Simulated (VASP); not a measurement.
# Si4Cl in VASP: relaxation of the atoms with PBE+D3(BJ)

Aim: the relaxation of the atoms of Si4Cl with PBE+D3(BJ).

Everything below comes from runs of VASP 6.6.1. Logs are shortened: lines on timing, memory, paths and dates and some standing lists are left out, and cuts for length are marked.

## (1) The cell of the first run

The cell holds a slab with vacuum, 20 atoms: a = 7.667 Å, b = 7.667 Å, c = 21.987 Å, α = 90.00°, β = 90.00°, γ = 120.00°.

## (2) Relaxation of the atoms, PBE+D3(BJ)

File INCAR:

```
ALGO = Normal
DIPOL = 0.5 0.5 0.511
EDIFF = 1E-6
EDIFFG = -0.03
ENCUT = 520
GGA = PE
IBRION = 2
IDIPOL = 3
ISIF = 2
ISMEAR = 0
IVDW = 12
LASPH = True
LCHARG = False
LDIPOL = True
LREAL = Auto
LWAVE = False
NELM = 60
NSW = 90
PREC = Accurate
SIGMA = 0.05
```

File KPOINTS:

```
k-points
0
Gamma
  3 3 1
```

File POSCAR:

```
Si4Cl
1.0
    7.6671877214      0.0000000000      0.0000000000
   -3.8335938607      6.6399793423      0.0000000000
    0.0000000000      0.0000000000     21.9871453499
Si Cl
16 4
Selective dynamics
Direct
    0.6666666667      0.3333333333      0.4581995452  F F F
    0.6666666667      0.8333333333      0.4581995452  F F F
    0.1666666667      0.3333333333      0.4581995452  F F F
    0.1666666667      0.8333333333      0.4581995452  F F F
    0.5000000000      0.5000000000      0.4937898439  F F F
    0.5000000000      0.0000000000      0.4937898439  F F F
    0.0000000000      0.5000000000      0.4937898439  F F F
    0.0000000000      0.0000000000      0.4937898439  F F F
    0.0000000000      0.5000000000      0.6005607399  T T T
    0.0000000000      0.0000000000      0.6005607399  T T T
    0.5000000000      0.5000000000      0.6005607399  T T T
    0.5000000000      0.0000000000      0.6005607399  T T T
    0.8333333333      0.6666666667      0.6361510386  T T T
    0.8333333333      0.1666666667      0.6361510386  T T T
    0.3333333333      0.6666666667      0.6361510386  T T T
    0.3333333333      0.1666666667      0.6361510386  T T T
    0.6666666667      0.3333333333      0.3638489614  T T T
    0.6666666667      0.8333333333      0.3638489614  T T T
    0.1666666667      0.3333333333      0.3638489614  T T T
    0.1666666667      0.8333333333      0.3638489614  T T T
```

Potentials or basis: VASP PAW PBE potentials, release 64 (Si, Cl).

The run is started by

```sh
cat potpaw_PBE.64/Si/POTCAR potpaw_PBE.64/Cl/POTCAR > POTCAR
mpirun -np 1 vasp_std > vasp.out
```

OUTCAR:

```text
EDIFF = 1E-6
   EDIFFG = -0.03
   ENCUT = 520
   GGA = PE
   IBRION = 2
   ISIF = 2
   ISMEAR = 0
   IVDW = 12
   LASPH = True
   LREAL = Auto
   NELM = 60
   NSW = 90
   PREC = Accurate
 IVDW          = 12

 ion  position               nearest neighbor table
   1  0.667  0.333  0.458-  17 2.07   6 2.35   7 2.35   5 2.35
   2  0.667  0.833  0.458-  18 2.07   5 2.35   8 2.35   6 2.35
   3  0.167  0.333  0.458-  19 2.07   8 2.35   5 2.35   7 2.35
   4  0.167  0.833  0.458-  20 2.07   7 2.35   6 2.35   8 2.35
   5  0.500  0.500  0.494-  11 2.35   2 2.35   3 2.35   1 2.35
   6  0.500  0.000  0.494-  12 2.35   1 2.35   4 2.35   2 2.35
   7  0.000  0.500  0.494-   9 2.35   4 2.35   1 2.35   3 2.35
   8  0.000  0.000  0.494-  10 2.35   3 2.35   2 2.35   4 2.35
   9  0.000  0.500  0.601-   7 2.35  14 2.35  15 2.35  13 2.35
  10  0.000  0.000  0.601-   8 2.35  13 2.35  16 2.35  14 2.35
  11  0.500  0.500  0.601-   5 2.35  16 2.35  13 2.35  15 2.35
  12  0.500  0.000  0.601-   6 2.35  15 2.35  14 2.35  16 2.35
  13  0.833  0.667  0.636-  10 2.35  11 2.35   9 2.35
  14  0.833  0.167  0.636-   9 2.35  12 2.35  10 2.35
  15  0.333  0.667  0.636-  12 2.35   9 2.35  11 2.35
  16  0.333  0.167  0.636-  11 2.35  10 2.35  12 2.35
  17  0.667  0.333  0.364-   1 2.07
  18  0.667  0.833  0.364-   2 2.07
  19  0.167  0.333  0.364-   3 2.07
  20  0.167  0.833  0.364-   4 2.07

  LATTYP: Found a hexagonal cell.
 ALAT       =     7.6671877214
 C/A-ratio  =     2.8676936249

  Lattice vectors:

 A1 = (   7.6671877214,   0.0000000000,   0.0000000000)
 A2 = (  -3.8335938607,   6.6399793423,   0.0000000000)
 A3 = (   0.0000000000,   0.0000000000,  21.9871453499)

Analysis of symmetry for initial positions (statically):
=====================================================================
 Subroutine PRICEL returns following result:

  LATTYP: Found a hexagonal cell.
 ALAT       =     3.8335938607
 C/A-ratio  =     5.7353872499

  Lattice vectors:

 A1 = (   3.8335938607,   0.0000000000,   0.0000000000)
 A2 = (  -1.9167969303,   3.3199896712,   0.0000000000)
 A3 = (   0.0000000000,   0.0000000000,  21.9871453499)

   4 primitive cells build up your supercell.

 Routine SETGRP: Setting up the symmetry group for a
 hexagonal supercell.

 Subroutine GETGRP returns: Found  6 space group operations
 (whereof  6 operations were pure point group operations)
 out of a pool of 24 trial point group operations.

The static configuration has the point symmetry C_3v.

Analysis of symmetry for dynamics (positions and initial velocities):
=====================================================================
 Subroutine PRICEL returns following result:

  LATTYP: Found a hexagonal cell.
 ALAT       =     3.8335938607
 C/A-ratio  =     5.7353872499

  Lattice vectors:

 A1 = (   3.8335938607,   0.0000000000,   0.0000000000)
 A2 = (  -1.9167969303,   3.3199896712,   0.0000000000)
 A3 = (   0.0000000000,   0.0000000000,  21.9871453499)

   4 primitive cells build up your supercell.

 Routine SETGRP: Setting up the symmetry group for a
 hexagonal supercell.

 Subroutine GETGRP returns: Found  6 space group operations
 (whereof  6 operations were pure point group operations)
 out of a pool of 24 trial point group operations.

The dynamic configuration has the point symmetry C_3v.

Analysis of constrained symmetry for selective dynamics:
=====================================================================
 Subroutine PRICEL returns following result:

  LATTYP: Found a hexagonal cell.
 ALAT       =     3.8335938607
 C/A-ratio  =     5.7353872499

  Lattice vectors:

 A1 = (   3.8335938607,   0.0000000000,   0.0000000000)
 A2 = (  -1.9167969303,   3.3199896712,   0.0000000000)
 A3 = (   0.0000000000,   0.0000000000,  21.9871453499)

   4 primitive cells build up your supercell.

 Routine SETGRP: Setting up the symmetry group for a
 hexagonal supercell.

 Subroutine GETGRP returns: Found  6 space group operations
 (whereof  6 operations were pure point group operations)
 out of a pool of 24 trial point group operations.

The constrained configuration has the point symmetry C_3v.

 Subroutine INISYM returns: Found  6 space group operations
 (whereof  6 operations are pure point group operations),
 and found     4 'primitive' translations

----------------------------------------------------------------------------------------

                                     Primitive cell

  volume of cell :     279.8412

  direct lattice vectors                    reciprocal lattice vectors
     3.833593861  0.000000000  0.000000000     0.260851837  0.150602878  0.000000000
    -1.916796930  3.319989671  0.000000000     0.000000000  0.301205756  0.000000000
     0.000000000  0.000000000 21.987145350     0.000000000  0.000000000  0.045481120

  length of vectors
     3.833593861  3.833593861 21.987145350     0.301205756  0.301205756  0.045481120

  position of ions in fractional coordinates (direct lattice)
     0.333333333  0.666666667  0.458199545
     0.000000000  0.000000000  0.493789844
     0.000000000  0.000000000  0.600560740
     0.666666667  0.333333333  0.636151039
     0.333333333  0.666666667  0.363848961

  ion indices of the primitive-cell ions
   primitive index   ion index
                 1           1
                 2           5
                 3          11
                 4          14
                 5          17

----------------------------------------------------------------------------------------

 KPOINTS: k-points

Automatic generation of k-mesh.
 Grid dimensions read from file:
 generate k-points for:    3    3    1

 Generating k-lattice:

  Cartesian coordinates                     Fractional coordinates (reciprocal lattice)
     0.043475306  0.025100480  0.000000000     0.333333333  0.000000000  0.000000000
     0.000000000  0.050200959  0.000000000     0.000000000  0.333333333  0.000000000
     0.000000000  0.000000000  0.045481120     0.000000000  0.000000000  1.000000000

  Length of vectors
     0.050200959  0.050200959  0.045481120

  Shift w.r.t. Gamma in fractional coordinates (k-lattice)
     0.000000000  0.000000000  0.000000000

 Subroutine IBZKPT returns following result:
 ===========================================

 Found      3 irreducible k-points:

 Following reciprocal coordinates:
            Coordinates               Weight
  0.000000  0.000000  0.000000      1.000000
  0.333333 -0.000000  0.000000      6.000000
  0.333333  0.333333  0.000000      2.000000
   k-points           NKPTS =      3   k-points in BZ     NKDIM =      3   number of bands    NBANDS=     57
   number of dos      NEDOS =    301   number of ions     NIONS =     20
   total plane-waves  NPLWV = 604800
   dimension x,y,z NGX =    60 NGY =   60 NGZ =  168
   dimension x,y,z NGXF=   120 NGYF=  120 NGZF=  336
   ions per type =              16   4
   NGX,Y,Z   is equivalent  to a cutoff of  13.01, 13.01, 12.70 a.u.
   NGXF,Y,Z  is equivalent  to a cutoff of  26.02, 26.02, 25.41 a.u.
 SYSTEM =  unknown system
   PREC   = accura    normal or accurate (medium, high low for compatibility)
   ISTART =      0    job   : 0-new  1-cont  2-samecut
   ICHARG =      2    charge: 1-file 2-atom 10-const
   ISPIN  =      1    spin polarized calculation?
   LNONCOLLINEAR =      F non collinear calculations
   LSORBIT =      F    spin-orbit coupling
   LASPH  =      T    aspherical Exc in radial PAW
   ENCUT  =  520.0 eV  38.22 Ry    6.18 a.u.  14.26 14.26 40.88*2*pi/ulx,y,z
   NELM   =     60;   NELMIN=  2; NELMDL= -5     # of ELM steps
   EDIFF  = 0.1E-05   stopping-criterion for ELM
   LREAL  =      T    real-space projection
   EDIFFG = -.3E-01   stopping-criterion for IOM
   NSW    =     90    number of steps for IOM
   IBRION =      2    ionic relax: 0-MD 1-quasi-New 2-CG
   NFREE  =      1    steps in history (QN), initial steepest desc. (CG)
   ISIF   =      2    stress and relaxation
   ISYM   =      2    0-nonsym 1-usesym 2-fastsym
   POTIM  = 0.5000    time-step for ionic-motion
   TEBEG  =    0.0;   TEEND  =   0.0 temperature during run
   PSTRESS=    0.0 pullay stress
   NELECT =      92.0000    total number of electrons
   NUPDOWN=      -1.0000    fix difference up-down
   EMIN   =  10.00;   EMAX   =-10.00  energy-range for DOS
   EFERMI =   0.00;   METHOD = LEGACY
   ISMEAR =     0;   SIGMA  =   0.05  broadening in eV -4-tet -1-fermi 0-gaus
   EFERMI_NEDOS =   21; number of points for ismear=-14 and -15
   IALGO  =     38    algorithm
   IMIX   =      4    mixing-type and parameters
     AMIX     =   0.40;   BMIX     =  1.00
     AMIX_MAG =   1.60;   BMIX_MAG =  1.00
  volume/ion in A,a.u.               =      55.97       377.69
  Fermi-wavevector in a.u.,A,eV,Ry     =   0.711782  1.345073  6.893165  0.506633
  Thomas-Fermi vector in A             =   1.798984
   LORBIT       =      0    0 simple, 1 ext, 2 COOP (PROOUT), +10 PAW based schemes
   GGA     = PE    functional components
   LHFCALC =     F    Hartree Fock is set to
   AEXX    =    0.0000 exact exchange contribution
   IVDW    =    12    specifies the selected vdW correction
   LEPSILON=     F    determine dielectric tensor
   LRPA    =     F    only Hartree local field effects (RPA)
 conjugate gradient relaxation of ions
 non-spin polarized calculation
 Gauss-broadening in eV      SIGMA  =   0.05
  energy-cutoff  :      520.00
  volume of cell :     1119.36
 maximum number of plane-waves:     30145
 NGX is ok and might be reduce to    60

 dipolmoment           0.000000      0.000000      0.034913 electrons x Angstroem

--------------------------------------- Ionic step        1  -------------------------------------------

 number of electron      92.0000002 magnetization

 Free energy of the ion-electron system (eV)
  ---------------------------------------------------
  ext. energy  EPLUGINS =         0.00000000
  ---------------------------------------------------
  free energy    TOTEN  =       -93.73535343 eV

  energy without entropy =      -93.65798502  energy(sigma->0) =      -93.69666922

------------------------ aborting loop because EDIFF is reached ----------------------------------------

 Edisp (eV)   -4.69266

 E8    (eV) :    -1.9817
[... 159 lines left out ...]
  FREE ENERGIE OF THE ION-ELECTRON SYSTEM (eV)
  ---------------------------------------------------
  free  energy   TOTEN  =       -98.5445640895 eV

  energy  without entropy=      -98.4862919737  energy(sigma->0) =      -98.51542803

[... ionic steps 4 to 7 ...]

--------------------------------------- Ionic step        8  -------------------------------------------

 number of electron      92.0000000 magnetization

------------------------ aborting loop because EDIFF is reached ----------------------------------------
[... 111 lines left out ...]
--------------------------------------- Ionic step       10  -------------------------------------------

 number of electron      92.0000004 magnetization

 dipolmoment           0.000000      0.000000     -0.263176 electrons x Angstroem

 Free energy of the ion-electron system (eV)
  ---------------------------------------------------
  ext. energy  EPLUGINS =         0.00000000
  ---------------------------------------------------
  free energy    TOTEN  =       -93.86080870 eV

  energy without entropy =      -93.81884001  energy(sigma->0) =      -93.83982436

 E-fermi :  -1.2980     XC(G=0):  -4.0039

 val. band max:       -1.3315465727   @ k =   0.3333  -0.0000   0.0000
 cond. band min:      -1.2841019436   @ k =   0.3333  -0.0000   0.0000
 fundamental gap:      0.0474446292
 Fermi energy:        -1.2980215321

 k-point     1 :       0.0000    0.0000    0.0000
  band No.  band energies     occupation
      1     -17.2675      2.00000
      2     -17.0238      2.00000
      3     -17.0238      2.00000
      4     -17.0238      2.00000
      5     -12.8964      2.00000
      6     -11.5671      2.00000
[... 49 lines left out ...]
     56       1.3125      0.00000
     57       1.5232      0.00000

 k-point     2 :       0.3333   -0.0000    0.0000
  band No.  band energies     occupation
      1     -17.2084      2.00000
      2     -17.0867      2.00000
      3     -17.0243      2.00000
      4     -17.0243      2.00000
      5     -12.5816      2.00000
      6     -11.6829      2.00000
[... 49 lines left out ...]
     56       1.7060      0.00000
     57       1.7060      0.00000

 k-point     3 :       0.3333    0.3333    0.0000
  band No.  band energies     occupation
      1     -17.1177      2.00000
      2     -17.1177      2.00000
      3     -17.1177      2.00000
      4     -16.9931      2.00000
      5     -11.9701      2.00000
      6     -11.9701      2.00000
[... 49 lines left out ...]
     56       2.4200      0.00000
     57       2.5181      0.00000

------------------------ aborting loop because EDIFF is reached ----------------------------------------

 vacuum level on the upper side and lower side of the slab       (xc-potential included)        -0.630         0.266

 Edisp (eV)   -4.74370

 E8    (eV) :    -2.0060

  FORCE on cell =-STRESS in cart. coord.  units (eV):
  Direction    XX          YY          ZZ          XY          YZ          ZX
  --------------------------------------------------------------------------------------
  -------------------------------------------------------------------------------------
  Total       4.89195     4.89195    -0.31525    -0.00000    -0.00000     0.00000
  in kB       7.00197     7.00197    -0.45123    -0.00000    -0.00000     0.00000
  external pressure =        4.52 kB  Pullay stress =        0.00 kB
[... 35 lines left out ...]
  FREE ENERGIE OF THE ION-ELECTRON SYSTEM (eV)
  ---------------------------------------------------
  free  energy   TOTEN  =       -98.6045110435 eV

  energy  without entropy=      -98.5625423487  energy(sigma->0) =      -98.58352670

 reached required accuracy - stopping structural energy minimisation

 vacuum level on the upper side and lower side of the slab         3.080         4.003
```

Run time: 30 min. Hardware: 1 thread of Intel Xeon 6975P-C (Granite Rapids), shared host; peak memory 1.2 GiB.

What came out:

```
Free energy                : -98.6045 eV
Energy gained by relaxing  : 8.8 meV/atom
Ionic steps                : 10
Band gap on the k mesh     : zero (bands 46 and 47 overlap by 0.54 eV)
Dispersion energy per atom : -0.237 eV
```

Step by step:
```csv
step,energy change (eV),largest force on free atoms (eV/Å),pressure (GPa)
1,0.0000,0.5622,0.01
2,-0.0917,0.3808,0.08
3,-0.1165,0.2397,0.13
4,-0.1187,0.1884,0.15
5,-0.1340,0.1679,0.18
6,-0.1657,0.1052,0.30
7,-0.1561,0.1929,0.55
8,-0.1746,0.1151,0.39
9,-0.1750,0.1136,0.51
10,-0.1765,0.0065,0.45
```

Final structure:
```xyz
20
Lattice="7.6672 0.0000 0.0000 -3.8336 6.6400 0.0000 0.0000 0.0000 21.9871" Properties=species:S:1:pos:R:3 pbc="T T T"
Si    3.8336    2.2133   10.0745
Si    1.9168    5.5333   10.0745
Si    0.0000    2.2133   10.0745
Si   -1.9168    5.5333   10.0745
Si    1.9168    3.3200   10.8570
Si    3.8336    0.0000   10.8570
Si   -1.9168    3.3200   10.8570
Si    0.0000    0.0000   10.8570
Si   -1.9168    3.3200   13.2053
Si    0.0000    0.0000   13.2053
Si    1.9168    3.3200   13.2053
Si    3.8336    0.0000   13.2053
Si    3.8336    4.4267   13.8422
Si    5.7504    1.1067   13.8422
Si    0.0000    4.4267   13.8422
Si    1.9168    1.1067   13.8422
Cl    3.8336    2.2133    8.0033
Cl    1.9168    5.5333    8.0033
Cl    0.0000    2.2133    8.0033
Cl   -1.9168    5.5333    8.0033
```

The gap in the log of VASP goes by the Fermi energy; the results here count the filled bands.